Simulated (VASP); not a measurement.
# SrTaO2 (P-4m2) in VASP: single point with PBE

Aim: the single point of SrTaO2 with PBE.

Everything below comes from runs of VASP 6.6.1. Logs are shortened: lines on timing, memory, paths and dates and some standing lists are left out, and cuts for length are marked.

**1. The cell of the first run**

Symmetry: P-4m2, No. 115, tetragonal system. Conventional cell: a = 3.735 Å, b = 3.735 Å, c = 5.163 Å, α = 90.00°, β = 90.00°, γ = 90.00°. Within 3.5 Å of Sr (site symmetry -4m2) lie 4 O at 2.67 Å. Ta (site symmetry -4m2) has 4 O at 1.98 Å within 2.6 Å. O (site symmetry 2mm) has 2 Ta at 1.98 Å and 2 Sr at 2.67 Å within 2.7 Å.

The cell was generated, and may not be a known phase.

**2. Single point, PBE**

INCAR

```
PREC = Accurate
ENCUT = 600
EDIFF = 1E-6
ISMEAR = 0
SIGMA = 0.2
LREAL = F
LASPH = T
NELM = 120
ALGO = Normal
ISIF = 2
LWAVE = F
LCHARG = F
GGA = PE
NBANDS = 24
GGA_COMPAT = F
```

KPOINTS

```
Automatic mesh
0
Gamma
  5 5 4
```

POSCAR

```
SrTaO2
1.0
    3.7345575081      0.0000000000      0.0000000000
    0.0000000000      3.7345575081      0.0000000000
    0.0000000000      0.0000000000      5.1625375517
Sr Ta O
1 1 2
Direct
    0.5000000000      0.5000000000      0.5000000000
    0.0000000000      0.0000000000      0.0000000000
    0.5000000000      0.0000000000      0.1300945284
    0.0000000000      0.5000000000      0.8699054716
```

Potentials or basis: VASP PAW PBE potentials, release 64 (Sr_sv, Ta_pv, O).

The run is started by

```bash
> cat potpaw_PBE.64/Sr_sv/POTCAR potpaw_PBE.64/Ta_pv/POTCAR potpaw_PBE.64/O/POTCAR > POTCAR
> mpirun -np 1 vasp_std > vasp.out
```

OUTCAR:

```text
PREC = Accurate
   ENCUT = 600
   EDIFF = 1E-6
   ISMEAR = 0
   LREAL = F
   LASPH = T
   NELM = 120
   ISIF = 2
   GGA = PE

 ion  position               nearest neighbor table
   1  0.500  0.500  0.500-   3 2.67   4 2.67   3 2.67   4 2.67   2 3.69   2 3.69   2 3.69   2 3.69
                             2 3.69   2 3.69   2 3.69   2 3.69
   2  0.000  0.000  0.000-   3 1.98   4 1.98   4 1.98   3 1.98   1 3.69   1 3.69   1 3.69   1 3.69
                             1 3.69   1 3.69   1 3.69   1 3.69
   3  0.500  0.000  0.130-   2 1.98   2 1.98   1 2.67   1 2.67
   4  0.000  0.500  0.870-   2 1.98   2 1.98   1 2.67   1 2.67

  LATTYP: Found a simple tetragonal cell.
 ALAT       =     3.7345575081
 C/A-ratio  =     1.3823692741

  Lattice vectors:

 A1 = (   3.7345575081,   0.0000000000,   0.0000000000)
 A2 = (   0.0000000000,   3.7345575081,   0.0000000000)
 A3 = (   0.0000000000,   0.0000000000,   5.1625375517)

Analysis of symmetry for initial positions (statically):
=====================================================================
 Subroutine PRICEL returns:
 Original cell was already a primitive cell.

 Routine SETGRP: Setting up the symmetry group for a
 simple tetragonal supercell.

 Subroutine GETGRP returns: Found  8 space group operations
 (whereof  8 operations were pure point group operations)
 out of a pool of 16 trial point group operations.

The static configuration has the point symmetry D_2d.

Analysis of symmetry for dynamics (positions and initial velocities):
=====================================================================
 Subroutine PRICEL returns:
 Original cell was already a primitive cell.

 Routine SETGRP: Setting up the symmetry group for a
 simple tetragonal supercell.

 Subroutine GETGRP returns: Found  8 space group operations
 (whereof  8 operations were pure point group operations)
 out of a pool of 16 trial point group operations.

The dynamic configuration has the point symmetry D_2d.

 Subroutine INISYM returns: Found  8 space group operations
 (whereof  8 operations are pure point group operations),
 and found     1 'primitive' translations

----------------------------------------------------------------------------------------

                                     Primitive cell

  volume of cell :      72.0015

  direct lattice vectors                    reciprocal lattice vectors
     3.734557508  0.000000000  0.000000000     0.267769340  0.000000000  0.000000000
[... 83 lines left out ...]
   EDIFF  = 0.1E-05   stopping-criterion for ELM
   LREAL  =      F    real-space projection
   EDIFFG = 0.1E-04   stopping-criterion for IOM
   NSW    =      0    number of steps for IOM
   IBRION =     -1    ionic relax: 0-MD 1-quasi-New 2-CG
   NFREE  =      0    steps in history (QN), initial steepest desc. (CG)
   ISIF   =      2    stress and relaxation
   ISYM   =      2    0-nonsym 1-usesym 2-fastsym
   POTIM  = 0.5000    time-step for ionic-motion
   TEBEG  =    0.0;   TEEND  =   0.0 temperature during run
   PSTRESS=    0.0 pullay stress
   NELECT =      33.0000    total number of electrons
   NUPDOWN=      -1.0000    fix difference up-down
   EMIN   =  10.00;   EMAX   =-10.00  energy-range for DOS
   EFERMI =   0.00;   METHOD = LEGACY
   ISMEAR =     0;   SIGMA  =   0.20  broadening in eV -4-tet -1-fermi 0-gaus
   EFERMI_NEDOS =   21; number of points for ismear=-14 and -15
   IALGO  =     38    algorithm
   IMIX   =      4    mixing-type and parameters
     AMIX     =   0.40;   BMIX     =  1.00
     AMIX_MAG =   1.60;   BMIX_MAG =  1.00
  volume/ion in A,a.u.               =      18.00       121.47
  Fermi-wavevector in a.u.,A,eV,Ry     =   1.262212  2.385235 21.676518  1.593179
  Thomas-Fermi vector in A             =   2.395632
   LORBIT       =      0    0 simple, 1 ext, 2 COOP (PROOUT), +10 PAW based schemes
   GGA     = PE    functional components
   LHFCALC =     F    Hartree Fock is set to
   AEXX    =    0.0000 exact exchange contribution
   IVDW    =     0    specifies the selected vdW correction
   LEPSILON=     F    determine dielectric tensor
   LRPA    =     F    only Hartree local field effects (RPA)
 non-spin polarized calculation
 Gauss-broadening in eV      SIGMA  =   0.20
  energy-cutoff  :      600.00
  volume of cell :       72.00
 maximum number of plane-waves:      2437
 NGX is ok and might be reduce to    30
   NGX = 15   NGY = 15   NGZ = 21

 number of electron      32.9999992 magnetization

 Free energy of the ion-electron system (eV)
  ---------------------------------------------------
  ext. energy  EPLUGINS =         0.00000000
  ---------------------------------------------------
  free energy    TOTEN  =       -31.53950330 eV

  energy without entropy =      -31.48188822  energy(sigma->0) =      -31.51069576

 E-fermi :   4.5258     XC(G=0): -10.0631

 val. band max:        4.4827729256   @ k =   0.4000   0.4000   0.0000
 cond. band min:       4.5428598808   @ k =   0.2000   0.0000   0.5000
 fundamental gap:      0.0600869551
 Fermi energy:         4.5257779969

 k-point     1 :       0.0000    0.0000    0.0000
  band No.  band energies     occupation
      1     -31.7529      2.00000
      2     -31.7529      2.00000
      3     -31.3239      2.00000
      4     -31.2873      2.00000
      5     -16.3410      2.00000
      6     -16.0246      2.00000
[... 475 lines left out ...]
     23       9.5749      0.00000
     24      10.5234      0.00000

------------------------ aborting loop because EDIFF is reached ----------------------------------------

  FORCE on cell =-STRESS in cart. coord.  units (eV):
  Direction    XX          YY          ZZ          XY          YZ          ZX
  --------------------------------------------------------------------------------------
  -------------------------------------------------------------------------------------
  Total        0.4828751      0.4828751      0.2287602      0.0000000      0.0000000      0.0000000
  in kB       10.7449370     10.7449370      5.0903717      0.0000000      0.0000000      0.0000000
  external PRESSURE =       8.8600819 kB  Pullay stress =       0.0000000 kB

 VOLUME and BASIS-vectors are now :
 -----------------------------------------------------------------------------
  energy-cutoff  :      600.00
  volume of cell :       72.00
      direct lattice vectors                 reciprocal lattice vectors
     3.734557508  0.000000000  0.000000000     0.267769340  0.000000000  0.000000000
     0.000000000  3.734557508  0.000000000     0.000000000  0.267769340  0.000000000
     0.000000000  0.000000000  5.162537552     0.000000000  0.000000000  0.193703191

 POSITION                                       TOTAL-FORCE (eV/Angst)
 -----------------------------------------------------------------------------------
      1.86728      1.86728      2.58127         0.000000     -0.000000      0.000000
      0.00000      0.00000      0.00000         0.000000      0.000000      0.000000
      1.86728      0.00000      0.67162        -0.000000      0.000000      0.002104
      0.00000      1.86728      4.49092         0.000000      0.000000     -0.002104
 -----------------------------------------------------------------------------------
    total drift:                                0.000000     -0.000000     -0.000000

  FREE ENERGIE OF THE ION-ELECTRON SYSTEM (eV)
  ---------------------------------------------------
  free  energy   TOTEN  =       -31.5395032973 eV

  energy  without entropy=      -31.4818882233  energy(sigma->0) =      -31.51069576
```

OSZICAR:

```text
N       E                     dE             d eps       ncg     rms          rms(c)
DAV:   1     0.261917015117E+03    0.26192E+03   -0.18537E+04   864   0.144E+03
DAV:   2    -0.200917803222E+02   -0.28201E+03   -0.27052E+03  1072   0.368E+02
DAV:   3    -0.364232198952E+02   -0.16331E+02   -0.16117E+02  1392   0.826E+01
DAV:   4    -0.367979324783E+02   -0.37471E+00   -0.37382E+00  1176   0.944E+00
DAV:   5    -0.368031307146E+02   -0.51982E-02   -0.51971E-02  1264   0.926E-01    0.318E+01
DAV:   6    -0.318014524565E+02    0.50017E+01   -0.26793E+01  1080   0.326E+01    0.135E+01
DAV:   7    -0.315884409830E+02    0.21301E+00   -0.25131E+00   992   0.103E+01    0.101E+01
DAV:   8    -0.315511041715E+02    0.37337E-01   -0.33086E-01  1088   0.475E+00    0.229E+00
DAV:   9    -0.315390307912E+02    0.12073E-01   -0.37124E-02  1096   0.127E+00    0.428E-01
DAV:  10    -0.315392698627E+02   -0.23907E-03   -0.52069E-03  1352   0.417E-01    0.202E-01
DAV:  11    -0.315394508912E+02   -0.18103E-03   -0.49971E-04  1032   0.151E-01    0.508E-02
DAV:  12    -0.315395023150E+02   -0.51424E-04   -0.55258E-05  1008   0.520E-02    0.109E-02
DAV:  13    -0.315395032973E+02   -0.98236E-06   -0.51671E-06  1064   0.169E-02
   1 F= -.31539503E+02 E0= -.31510696E+02  d E =-.576151E-01
```

Wall time 37 s (1 thread of Intel Xeon 8481C, shared host); peak memory 0.21 GiB.

Results:

| Property | Result |
| --- | --- |
| Free energy | -31.5395 eV |
| Pressure | 0.9 GPa |
| Band gap on the k mesh | zero (an odd number of electrons rules out a gap without spin polarisation) |

Forces on the atoms (eV/Å):
```
Sr   0.000  0.000  0.000
Ta   0.000  0.000  0.000
O    0.000  0.000  0.002
O    0.000  0.000 -0.002
```

Stress tensor (GPa, compression positive):
```
1.07 0.00 0.00
0.00 1.07 0.00
0.00 0.00 0.51
```

Caveat: spin-orbit coupling is left out, which moves the levels of the heavy elements; an odd number of electrons without spin polarisation forces a metal; a magnetic or distorted state may lie lower.

The gap in the log of VASP goes by the Fermi energy; the results here count the filled bands.